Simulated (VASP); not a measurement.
# Rh (Fm-3m) in VASP: single point with PBEsol

Aim: the single point of Rh with PBEsol.

All numbers are computed with VASP 6.6.1; they aren't measurements. Logs are shortened: lines on timing, memory, paths and dates and some standing lists are left out, and cuts for length are marked.

## Step 1: The cell of the first run

It takes space group Fm-3m (No. 225, cubic). The conventional cell has a = 3.780 Å, b = 3.780 Å, c = 3.780 Å, α = 90.00°, β = 90.00°, γ = 90.00°. Rh (site symmetry m-3m) has 12 Rh at 2.67 Å within 3.5 Å.

## Step 2: Single point, PBEsol

INCAR reads:

```
PREC = Accurate
ENCUT = 500
EDIFF = 1E-6
ISMEAR = 0
SIGMA = 0.1
LREAL = False
LASPH = True
NELM = 120
ALGO = Normal
ISIF = 2
LWAVE = False
LCHARG = True
GGA = PS
LELF = True
LVHAR = True
NBANDS = 14
GGA_COMPAT = False
```

KPOINTS reads:

```
Automatic mesh
0
Gamma
  18 18 18
```

POSCAR reads:

```
Rh
1.0
    0.0000000000      1.8900863202      1.8900863202
    1.8900863202      0.0000000000      1.8900863202
    1.8900863202      1.8900863202      0.0000000000
Rh
1
Direct
    0.0000000000      0.0000000000      0.0000000000
```

Potentials or basis: VASP PAW PBE potentials, release 64 (Rh_pv).

Run with:

```sh
$ cat potpaw_PBE.64/Rh_pv/POTCAR > POTCAR
$ mpirun -np 1 vasp_std > vasp.out
```

OUTCAR:

```text
PREC = Accurate
   ENCUT = 500
   EDIFF = 1E-6
   ISMEAR = 0
   LREAL = False
   LASPH = True
   NELM = 120
   ISIF = 2
   GGA = PS

 ion  position               nearest neighbor table
   1  0.000  0.000  0.000-

  LATTYP: Found a face centered cubic cell.
 ALAT       =     3.7801726404

  Lattice vectors:

 A1 = (   0.0000000000,   1.8900863202,   1.8900863202)
 A2 = (   1.8900863202,   0.0000000000,   1.8900863202)
 A3 = (   1.8900863202,   1.8900863202,   0.0000000000)

Analysis of symmetry for initial positions (statically):
=====================================================================
 Subroutine PRICEL returns:
 Original cell was already a primitive cell.

 Routine SETGRP: Setting up the symmetry group for a
 face centered cubic supercell.

 Subroutine GETGRP returns: Found 48 space group operations
 (whereof 48 operations were pure point group operations)
 out of a pool of 48 trial point group operations.

The static configuration has the point symmetry O_h .

Analysis of symmetry for dynamics (positions and initial velocities):
=====================================================================
 Subroutine PRICEL returns:
 Original cell was already a primitive cell.

 Routine SETGRP: Setting up the symmetry group for a
 face centered cubic supercell.

 Subroutine GETGRP returns: Found 48 space group operations
 (whereof 48 operations were pure point group operations)
 out of a pool of 48 trial point group operations.

The dynamic configuration has the point symmetry O_h .

 Subroutine INISYM returns: Found 48 space group operations
 (whereof 48 operations are pure point group operations),
 and found     1 'primitive' translations

----------------------------------------------------------------------------------------

                                     Primitive cell

  volume of cell :      13.5044

  direct lattice vectors                    reciprocal lattice vectors
     0.000000000  1.890086320  1.890086320    -0.264538183  0.264538183  0.264538183
     1.890086320  0.000000000  1.890086320     0.264538183 -0.264538183  0.264538183
     1.890086320  1.890086320  0.000000000     0.264538183  0.264538183 -0.264538183

  length of vectors
     2.672985708  2.672985708  2.672985708     0.458193573  0.458193573  0.458193573

  position of ions in fractional coordinates (direct lattice)
     0.000000000  0.000000000  0.000000000

  ion indices of the primitive-cell ions
[... 81 lines left out ...]
   ISYM   =      2    0-nonsym 1-usesym 2-fastsym
   POTIM  = 0.5000    time-step for ionic-motion
   TEBEG  =    0.0;   TEEND  =   0.0 temperature during run
   PSTRESS=    0.0 pullay stress
   NELECT =      15.0000    total number of electrons
   NUPDOWN=      -1.0000    fix difference up-down
   EMIN   =  10.00;   EMAX   =-10.00  energy-range for DOS
   EFERMI =   0.00;   METHOD = LEGACY
   ISMEAR =     0;   SIGMA  =   0.10  broadening in eV -4-tet -1-fermi 0-gaus
   EFERMI_NEDOS =   21; number of points for ismear=-14 and -15
   IALGO  =     38    algorithm
   IMIX   =      4    mixing-type and parameters
     AMIX     =   0.40;   BMIX     =  1.00
     AMIX_MAG =   1.60;   BMIX_MAG =  1.00
  volume/ion in A,a.u.               =      13.50        91.13
  Fermi-wavevector in a.u.,A,eV,Ry     =   1.695432  3.203901 39.109789  2.874488
  Thomas-Fermi vector in A             =   2.776477
   LORBIT       =      0    0 simple, 1 ext, 2 COOP (PROOUT), +10 PAW based schemes
   GGA     = PS    functional components
   LHFCALC =     F    Hartree Fock is set to
   AEXX    =    0.0000 exact exchange contribution
   IVDW    =     0    specifies the selected vdW correction
   LEPSILON=     F    determine dielectric tensor
   LRPA    =     F    only Hartree local field effects (RPA)
 non-spin polarized calculation
 Gauss-broadening in eV      SIGMA  =   0.10
  energy-cutoff  :      500.00
  volume of cell :       13.50
 maximum number of plane-waves:       351
   NGX =  9   NGY =  9   NGZ =  9

 number of electron      15.0000006 magnetization

 Free energy of the ion-electron system (eV)
  ---------------------------------------------------
  ext. energy  EPLUGINS =         0.00000000
  ---------------------------------------------------
  free energy    TOTEN  =        -8.14113415 eV

  energy without entropy =       -8.13454324  energy(sigma->0) =       -8.13783869

 E-fermi :  12.0945     XC(G=0): -14.3347

 val. band max:       12.0878028190   @ k =   0.5000   0.2222   0.1111
 cond. band min:      12.0974081984   @ k =   0.5000   0.3889   0.0556
 fundamental gap:      0.0096053794
 Fermi energy:        12.0945227990

 k-point     1 :       0.0000    0.0000    0.0000
  band No.  band energies     occupation
      1     -34.2832      2.00000
      2     -34.2832      2.00000
      3     -34.2832      2.00000
      4       3.8995      2.00000
      5       8.9016      2.00000
      6       8.9016      2.00000
      7       8.9016      2.00000
      8      11.0739      2.00000
      9      11.0739      2.00000
     10      28.0070      0.00000
     11      32.3916      0.00000
     12      33.5597      0.00000
     13      33.5597      0.00000
     14      33.5597      0.00000
[... 377 lines left out ...]
      1     -34.6620      2.00000
      2     -34.3603      2.00000
      3     -34.3262      2.00000
      4       5.7608      2.00000
      5       8.5412      2.00000
      6       9.3065      2.00000
      7       9.3613      2.00000
      8      10.8664      2.00000
      9      11.5715      2.00000
     10      27.6180      0.00000
     11      29.8084      0.00000
     12      32.3934      0.00000
     13      35.1397      0.00000
     14      36.9692      0.00000

 [... further k-points ...]

------------------------ aborting loop because EDIFF is reached ----------------------------------------

  FORCE on cell =-STRESS in cart. coord.  units (eV):
  Direction    XX          YY          ZZ          XY          YZ          ZX
  --------------------------------------------------------------------------------------
  -------------------------------------------------------------------------------------
  Total       -0.0068815     -0.0068815     -0.0068815      0.0000000     -0.0000000     -0.0000000
  in kB       -0.8164243     -0.8164243     -0.8164243      0.0000000     -0.0000000     -0.0000000
  external PRESSURE =      -0.8164243 kB  Pullay stress =       0.0000000 kB

 VOLUME and BASIS-vectors are now :
 -----------------------------------------------------------------------------
  energy-cutoff  :      500.00
  volume of cell :       13.50
      direct lattice vectors                 reciprocal lattice vectors
     0.000000000  1.890086320  1.890086320    -0.264538183  0.264538183  0.264538183
     1.890086320  0.000000000  1.890086320     0.264538183 -0.264538183  0.264538183
     1.890086320  1.890086320  0.000000000     0.264538183  0.264538183 -0.264538183

 POSITION                                       TOTAL-FORCE (eV/Angst)
 -----------------------------------------------------------------------------------
      0.00000      0.00000      0.00000         0.000000     -0.000000      0.000000
 -----------------------------------------------------------------------------------
    total drift:                                0.000000      0.000000      0.000000

  FREE ENERGIE OF THE ION-ELECTRON SYSTEM (eV)
  ---------------------------------------------------
  free  energy   TOTEN  =        -8.1411341464 eV

  energy  without entropy=       -8.1345432426  energy(sigma->0) =       -8.13783869
```

OSZICAR:

```text
N       E                     dE             d eps       ncg     rms          rms(c)
DAV:   1     0.118389852405E+03    0.11839E+03   -0.85219E+03  5466   0.112E+03
DAV:   2    -0.718389347025E+01   -0.12557E+03   -0.12004E+03  6012   0.338E+02
DAV:   3    -0.876927105934E+01   -0.15854E+01   -0.15829E+01  6462   0.417E+01
DAV:   4    -0.877515368463E+01   -0.58826E-02   -0.58824E-02  6324   0.260E+00
DAV:   5    -0.877520304559E+01   -0.49361E-04   -0.49361E-04  6318   0.210E-01    0.115E+01
DAV:   6    -0.816867289853E+01    0.60653E+00   -0.98541E-01  5790   0.139E+01    0.363E+00
DAV:   7    -0.814608128164E+01    0.22592E-01   -0.23247E-02  6258   0.186E+00    0.164E+00
DAV:   8    -0.814140792875E+01    0.46734E-02   -0.51351E-03  5784   0.990E-01    0.254E-01
DAV:   9    -0.814112881003E+01    0.27912E-03   -0.26828E-04  5682   0.234E-01    0.263E-02
DAV:  10    -0.814113401151E+01   -0.52015E-05   -0.25620E-06  6272   0.183E-02    0.633E-03
DAV:  11    -0.814113414638E+01   -0.13488E-06   -0.69262E-07  2934   0.117E-02
   1 F= -.81411341E+01 E0= -.81378387E+01  d E =-.659090E-02
```

Run time: 27 s. Hardware: 1 thread of Intel Xeon 8481C, shared host; peak memory 0.15 GiB.

What came out:

| Property | Result |
| --- | --- |
| Free energy | -8.1411 eV |
| Pressure | -0.1 GPa |
| Band gap on the k mesh | zero (an odd number of electrons rules out a gap without spin polarisation) |

Levels at points of the mesh, in eV from the Fermi level:
```csv
k point,band 3,band 4,band 5,band 6,band 7,band 8,band 9,band 10,band 11,band 12
"(0.00, 0.00, 0.00)",-46.38,-8.20,-3.19,-3.19,-3.19,-1.02,-1.02,15.91,20.30,21.47
"(0.50, 0.00, 0.00)",-46.49,-6.33,-3.27,-3.27,0.59,0.59,0.62,8.77,15.42,20.30
"(0.50, 0.50, 0.00)",-46.66,-6.53,-6.15,0.57,1.01,1.01,3.19,12.45,13.33,13.33
```

Caveat: the PAW data sets were made with another functional, which shifts forces and pressure a little.
